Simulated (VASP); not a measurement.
# TiNb (Cmmm) in VASP: single point with LDA

Aim: the single point of TiNb with LDA.

Everything below comes from runs of VASP 6.6.1. Logs are shortened: lines on timing, memory, paths and dates and some standing lists are left out, and cuts for length are marked.

### Step 1. The cell of the first run

The structure is orthorhombic, space group Cmmm (No. 65). Conventional cell: a = 3.282 Å, b = 4.636 Å, c = 4.646 Å, α = 90.00°, β = 90.00°, γ = 90.00°. Ti (site symmetry mmm) has 6 Ti at 2.84 to 3.28 Å and 8 Nb at 2.84 to 3.28 Å within 3.7 Å. Nb (site symmetry mmm) has 6 Nb at 2.84 to 3.28 Å and 8 Ti at 2.84 to 3.28 Å within 3.7 Å.

### Step 2. Single point, LDA

File INCAR:

```
ALGO = Normal
EDIFF = 1E-6
ENCUT = 500
GGA = CA
GGA_COMPAT = False
ISIF = 2
ISMEAR = 0
LASPH = True
LCHARG = False
LREAL = False
LWAVE = False
NBANDS = 20
NELM = 120
PREC = Accurate
SIGMA = 0.1
```

File KPOINTS:

```
k-points
0
Gamma
  6 6 4
```

File POSCAR:

```
TiNb
1.0
    1.6410044300     -2.3180454500      0.0000000000
    1.6410044300      2.3180454500      0.0000000000
    0.0000000000      0.0000000000      4.6459459700
Ti Nb
1 1
Direct
    0.5000000000      0.5000000000      0.5000000000
    0.0000000000      0.0000000000      0.0000000000
```

Potentials or basis: VASP PAW LDA potentials, release 64 (Ti_sv, Nb_sv).

Started as:

```
$ cat potpaw_LDA.64/Ti_sv/POTCAR potpaw_LDA.64/Nb_sv/POTCAR > POTCAR
$ mpirun -np 1 vasp_std > vasp.out
```

OUTCAR:

```text
EDIFF = 1E-6
   ENCUT = 500
   GGA = CA
   ISIF = 2
   ISMEAR = 0
   LASPH = True
   LREAL = False
   NELM = 120
   PREC = Accurate

 ion  position               nearest neighbor table
   1  0.500  0.500  0.500-   2 2.84   2 2.84   2 2.84   2 2.84
   2  0.000  0.000  0.000-   1 2.84   1 2.84   1 2.84   1 2.84

  LATTYP: Found a base centered orthorhombic cell.
 ALAT       =     3.2820088600
 B/A-ratio  =     1.4125772043
 C/A-ratio  =     1.4155799598

  Lattice vectors:

 A1 = (   1.6410044300,  -2.3180454500,   0.0000000000)
 A2 = (   1.6410044300,   2.3180454500,   0.0000000000)
 A3 = (   0.0000000000,   0.0000000000,   4.6459459700)

Analysis of symmetry for initial positions (statically):
=====================================================================
 Subroutine PRICEL returns:
 Original cell was already a primitive cell.

 Routine SETGRP: Setting up the symmetry group for a
 base centered orthorhombic supercell.

 Subroutine GETGRP returns: Found  8 space group operations
 (whereof  8 operations were pure point group operations)
 out of a pool of  8 trial point group operations.

The static configuration has the point symmetry D_2h.

Analysis of symmetry for dynamics (positions and initial velocities):
=====================================================================
 Subroutine PRICEL returns:
 Original cell was already a primitive cell.

 Routine SETGRP: Setting up the symmetry group for a
 base centered orthorhombic supercell.

 Subroutine GETGRP returns: Found  8 space group operations
 (whereof  8 operations were pure point group operations)
 out of a pool of  8 trial point group operations.

The dynamic configuration has the point symmetry D_2h.

 Subroutine INISYM returns: Found  8 space group operations
 (whereof  8 operations are pure point group operations),
 and found     1 'primitive' translations

----------------------------------------------------------------------------------------

                                     Primitive cell

  volume of cell :      35.3456

  direct lattice vectors                    reciprocal lattice vectors
     1.641004430 -2.318045450  0.000000000     0.304691438 -0.215698963  0.000000000
     1.641004430  2.318045450  0.000000000     0.304691438  0.215698963  0.000000000
     0.000000000  0.000000000  4.645945970     0.000000000  0.000000000  0.215241418

  length of vectors
     2.840110957  2.840110957  4.645945970     0.373313428  0.373313428  0.215241418

  position of ions in fractional coordinates (direct lattice)
     0.500000000  0.500000000  0.500000000
     0.000000000  0.000000000  0.000000000

  ion indices of the primitive-cell ions
   primitive index   ion index
                 1           1
                 2           2

----------------------------------------------------------------------------------------

 KPOINTS: k-points

Automatic generation of k-mesh.
 Grid dimensions read from file:
 generate k-points for:    6    6    4

 Generating k-lattice:

  Cartesian coordinates                     Fractional coordinates (reciprocal lattice)
     0.050781906 -0.035949827  0.000000000     0.166666667  0.000000000  0.000000000
     0.050781906  0.035949827  0.000000000     0.000000000  0.166666667  0.000000000
     0.000000000  0.000000000  0.053810355     0.000000000  0.000000000  0.250000000

  Length of vectors
     0.062218905  0.062218905  0.053810355

  Shift w.r.t. Gamma in fractional coordinates (k-lattice)
     0.000000000  0.000000000  0.000000000

 Subroutine IBZKPT returns following result:
 ===========================================

 Found     39 irreducible k-points:

 Following reciprocal coordinates:
            Coordinates               Weight
  0.000000  0.000000  0.000000      1.000000
  0.166667 -0.000000  0.000000      4.000000
  0.333333 -0.000000  0.000000      4.000000
  0.500000 -0.000000  0.000000      2.000000
  0.166667  0.166667  0.000000      2.000000
  0.333333  0.166667  0.000000      4.000000
[... 16 lines left out ...]
  0.333333  0.333333  0.250000      4.000000
  0.500000  0.333333  0.250000      8.000000
 [... further k-points ...]
   k-points           NKPTS =     39   k-points in BZ     NKDIM =     39   number of bands    NBANDS=     20
   number of dos      NEDOS =    301   number of ions     NIONS =      2
   total plane-waves  NPLWV =  20736
   dimension x,y,z NGX =    24 NGY =   24 NGZ =   36
   dimension x,y,z NGXF=    48 NGYF=   48 NGZF=   72
   ions per type =               1   1
   NGX,Y,Z   is equivalent  to a cutoff of  14.05, 14.05, 12.88 a.u.
   NGXF,Y,Z  is equivalent  to a cutoff of  28.10, 28.10, 25.76 a.u.
 SYSTEM =  unknown system
   PREC   = accura    normal or accurate (medium, high low for compatibility)
   ISTART =      0    job   : 0-new  1-cont  2-samecut
   ICHARG =      2    charge: 1-file 2-atom 10-const
   ISPIN  =      1    spin polarized calculation?
   LNONCOLLINEAR =      F non collinear calculations
   LSORBIT =      F    spin-orbit coupling
   LASPH  =      T    aspherical Exc in radial PAW
   ENCUT  =  500.0 eV  36.75 Ry    6.06 a.u.   5.18  5.18  8.47*2*pi/ulx,y,z
   NELM   =    120;   NELMIN=  2; NELMDL= -5     # of ELM steps
   EDIFF  = 0.1E-05   stopping-criterion for ELM
   LREAL  =      F    real-space projection
[... 7 lines left out ...]
   TEBEG  =    0.0;   TEEND  =   0.0 temperature during run
   PSTRESS=    0.0 pullay stress
   NELECT =      25.0000    total number of electrons
   NUPDOWN=      -1.0000    fix difference up-down
   EMIN   =  10.00;   EMAX   =-10.00  energy-range for DOS
   EFERMI =   0.00;   METHOD = LEGACY
   ISMEAR =     0;   SIGMA  =   0.10  broadening in eV -4-tet -1-fermi 0-gaus
   EFERMI_NEDOS =   21; number of points for ismear=-14 and -15
   IALGO  =     38    algorithm
   IMIX   =      4    mixing-type and parameters
     AMIX     =   0.40;   BMIX     =  1.00
     AMIX_MAG =   1.60;   BMIX_MAG =  1.00
  volume/ion in A,a.u.               =      17.67       119.26
  Fermi-wavevector in a.u.,A,eV,Ry     =   1.458622  2.756397 28.947474  2.127579
  Thomas-Fermi vector in A             =   2.575285
   LORBIT       =      0    0 simple, 1 ext, 2 COOP (PROOUT), +10 PAW based schemes
   GGA     = CA    functional components
   LHFCALC =     F    Hartree Fock is set to
   AEXX    =    0.0000 exact exchange contribution
   IVDW    =     0    specifies the selected vdW correction
   LEPSILON=     F    determine dielectric tensor
   LRPA    =     F    only Hartree local field effects (RPA)
 non-spin polarized calculation
 Gauss-broadening in eV      SIGMA  =   0.10
  energy-cutoff  :      500.00
  volume of cell :       35.35
 maximum number of plane-waves:       914
 NGX is ok and might be reduce to    24

 number of electron      25.0000000 magnetization

 Free energy of the ion-electron system (eV)
  ---------------------------------------------------
  ext. energy  EPLUGINS =         0.00000000
  ---------------------------------------------------
  free energy    TOTEN  =       -19.64411594 eV

  energy without entropy =      -19.62202646  energy(sigma->0) =      -19.63307120

 E-fermi :   9.4905     XC(G=0): -12.2644

 val. band max:        9.4726946461   @ k =  -0.3333   0.1667   0.5000
 cond. band min:       9.4907143583   @ k =   0.5000   0.3333   0.2500
 fundamental gap:      0.0180197122
 Fermi energy:         9.4904860263

 k-point     1 :       0.0000    0.0000    0.0000
  band No.  band energies     occupation
      1     -46.3263      2.00000
      2     -44.4631      2.00000
      3     -23.0359      2.00000
      4     -22.7452      2.00000
      5     -22.6690      2.00000
      6     -20.6215      2.00000
[... 12 lines left out ...]
     19      13.2668      0.00000
     20      14.6767      0.00000

 k-point     2 :       0.1667   -0.0000    0.0000
  band No.  band energies     occupation
      1     -46.3089      2.00000
      2     -44.4306      2.00000
      3     -22.9982      2.00000
      4     -22.8383      2.00000
      5     -22.7023      2.00000
      6     -20.6144      2.00000
[... 12 lines left out ...]
     19      13.3662      0.00000
     20      16.0349      0.00000

 k-point     3 :       0.3333   -0.0000    0.0000
  band No.  band energies     occupation
      1     -46.2739      2.00000
      2     -44.3649      2.00000
      3     -23.0721      2.00000
      4     -22.9215      2.00000
      5     -22.7154      2.00000
      6     -20.9455      2.00000
[... 12 lines left out ...]
     19      13.2532      0.00000
     20      18.7584      0.00000

 k-point     4 :       0.5000   -0.0000    0.0000
  band No.  band energies     occupation
      1     -46.2562      2.00000
      2     -44.3316      2.00000
      3     -23.1892      2.00000
      4     -22.8826      2.00000
      5     -22.7190      2.00000
      6     -21.1996      2.00000
[... 12 lines left out ...]
     19      14.7522      0.00000
     20      16.6542      0.00000

 k-point     5 :       0.1667    0.1667    0.0000
  band No.  band energies     occupation
      1     -46.2882      2.00000
      2     -44.3935      2.00000
      3     -22.9430      2.00000
      4     -22.8870      2.00000
      5     -22.8043      2.00000
      6     -20.6199      2.00000
[... 12 lines left out ...]
     19      13.5320      0.00000
     20      17.8697      0.00000
[... 353 lines left out ...]
      6     -20.8486      2.00000
[... 12 lines left out ...]
     19      13.4020      0.00000
     20      15.4628      0.00000

 k-point    22 :      -0.1667    0.1667    0.2500
  band No.  band energies     occupation
      1     -46.2962      2.00000
      2     -44.4093      2.00000
      3     -22.9588      2.00000
      4     -22.8141      2.00000
      5     -22.8005      2.00000
      6     -20.6299      2.00000
[... 12 lines left out ...]
     19      13.5200      0.00000
     20      14.1330      0.00000

 k-point    23 :       0.3333    0.3333    0.2500
  band No.  band energies     occupation
      1     -46.2308      2.00000
      2     -44.2788      2.00000
      3     -23.0864      2.00000
      4     -23.0180      2.00000
      5     -22.8789      2.00000
      6     -20.9275      2.00000
[... 12 lines left out ...]
     19      15.6254      0.00000
     20      18.0748      0.00000

 k-point    24 :       0.5000    0.3333    0.2500
  band No.  band energies     occupation
      1     -46.2224      2.00000
      2     -44.2598      2.00000
      3     -23.1790      2.00000
      4     -22.9634      2.00000
      5     -22.8700      2.00000
      6     -21.1202      2.00000
[... 12 lines left out ...]
     19      15.6873      0.00000
     20      17.3291      0.00000

 [... further k-points ...]

------------------------ aborting loop because EDIFF is reached ----------------------------------------

  FORCE on cell =-STRESS in cart. coord.  units (eV):
  Direction    XX          YY          ZZ          XY          YZ          ZX
  --------------------------------------------------------------------------------------
  -------------------------------------------------------------------------------------
  Total       -2.2371749     -2.3762382     -2.2706612      0.0000000      0.0000000      0.0000000
  in kB     -101.4085719   -107.7121525   -102.9264664      0.0000000      0.0000000      0.0000000
  external PRESSURE =    -104.0157302 kB  Pullay stress =       0.0000000 kB

 VOLUME and BASIS-vectors are now :
 -----------------------------------------------------------------------------
  energy-cutoff  :      500.00
  volume of cell :       35.35
      direct lattice vectors                 reciprocal lattice vectors
     1.641004430 -2.318045450  0.000000000     0.304691438 -0.215698963  0.000000000
     1.641004430  2.318045450  0.000000000     0.304691438  0.215698963  0.000000000
     0.000000000  0.000000000  4.645945970     0.000000000  0.000000000  0.215241418

 POSITION                                       TOTAL-FORCE (eV/Angst)
 -----------------------------------------------------------------------------------
      1.64100      0.00000      2.32297         0.000000      0.000000      0.000000
      0.00000      0.00000      0.00000        -0.000000      0.000000      0.000000
 -----------------------------------------------------------------------------------
    total drift:                                0.000000      0.000000     -0.000000

  FREE ENERGIE OF THE ION-ELECTRON SYSTEM (eV)
  ---------------------------------------------------
  free  energy   TOTEN  =       -19.6441159364 eV

  energy  without entropy=      -19.6220264637  energy(sigma->0) =      -19.63307120
```

Wall time 20 s (1 thread of Intel Xeon 8481C, shared host); peak memory 0.15 GiB.

What came out:

| Item | Value |
| --- | --- |
| Free energy | -19.6441 eV |
| Pressure | -10.4 GPa |
| Band gap on the k mesh | zero (an odd number of electrons rules out a gap without spin polarisation) |

Caveat: the k points lie up to 0.39 Å⁻¹ apart, too coarse for converged energies and pressures of a metal.
